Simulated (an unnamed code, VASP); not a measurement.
## Nb in VASP and in the unnamed code

Contents of POSCAR:

```
Nb
1.0
    0.0000000000      2.2842000000      2.1996000000
    2.2842000000      0.0000000000      2.1996000000
    2.2842000000      2.2842000000      0.0000000000
Nb
1
Direct
    0.0000000000      0.0000000000      0.0000000000
```

Contents of INCAR.step1:

```
PREC = Accurate
ENCUT = 520
ISMEAR = 0
SIGMA = 0.15
LREAL = False
LASPH = True
NELM = 100
NBANDS = 12
GGA = PE
ALGO = Normal
EDIFF = 1E-4
LWAVE = True
LCHARG = False
```

The input INCAR.step2:

```
PREC = Accurate
ENCUT = 520
EDIFF = 1E-6
ISMEAR = 0
SIGMA = 0.15
LREAL = False
LASPH = True
NELM = 100
ALGO = Normal
ISIF = 2
LWAVE = False
LCHARG = True
METAGGA = R2SCAN
LMIXTAU = True
LELF = True
LVHAR = True
NBANDS = 12
ISTART = 1
```

KPOINTS

```
regular mesh
0
Gamma
  20 20 20
```

Input for the unnamed code:

```yaml
crystal:
  lattice:
    - [0.0, 2.2842, 2.1996]
    - [2.2842, 0.0, 2.1996]
    - [2.2842, 2.2842, 0.0]
  atoms:
    - { symbol: Nb, position: [0.0, 0.0, 0.0] }
basis:
  ecutwfc: 500
kpoints:
  mp_grid: { grid: [20, 20, 20] }
hamiltonian:
  xc: r2scan
scf:
  occupations: { method: gaussian, width: 0.15 }
output:
  forces: true
  stress: true
  eigenvalues: true
  write_density: true
  write_potential: true
  elf: true
  volumetric_format: npy
```

Change from the starting cell: strain +0.080 along x and y, +0.040 along z, atoms carried along.

Alike in both runs: task single point; functional r2SCAN; k mesh 20 × 20 × 20; occupations gaussian, width 0.15 eV; no spin polarisation.

|  | VASP | unnamed code |
| --- | --- | --- |
| version | VASP 6.6.1 | unnamed code |
| potentials or method | VASP PAW PBE potentials, release 64 (Nb_sv) | scalar-relativistic, plane waves, PAW |
| plane-wave cutoff (eV) | 520 | 500 |
| valence electrons in the cell | 13 | 13 |

```tsv
	VASP	unnamed code	unnamed code less VASP
gap on the k mesh at the Fermi level (eV)	none	none	-
pressure (GPa)	-24.0	-23.8	+0.15
traceless stress, the component that is largest in VASP (GPa)	-3.24	-3.26	-0.018
```

VASP's potentials were made for PBE, not for r2SCAN. A gap of «none» marks a metal or a gap that the smearing closes. The functional is the same, so the differences come from potentials, cutoffs and numerics.

How long it took:

- unnamed code: 25 s of wall time on 1 thread of an Arm Neoverse V1, started by `dft run input.yaml --threads 1 --pin off --max-ram 2560MiB --backend cpu --events-out ev --progress --plain --runs-dir out`.

Each run was timed once on a host shared with other jobs, which can slow it. A time includes anything else that the run computed. The unnamed code was a development build.
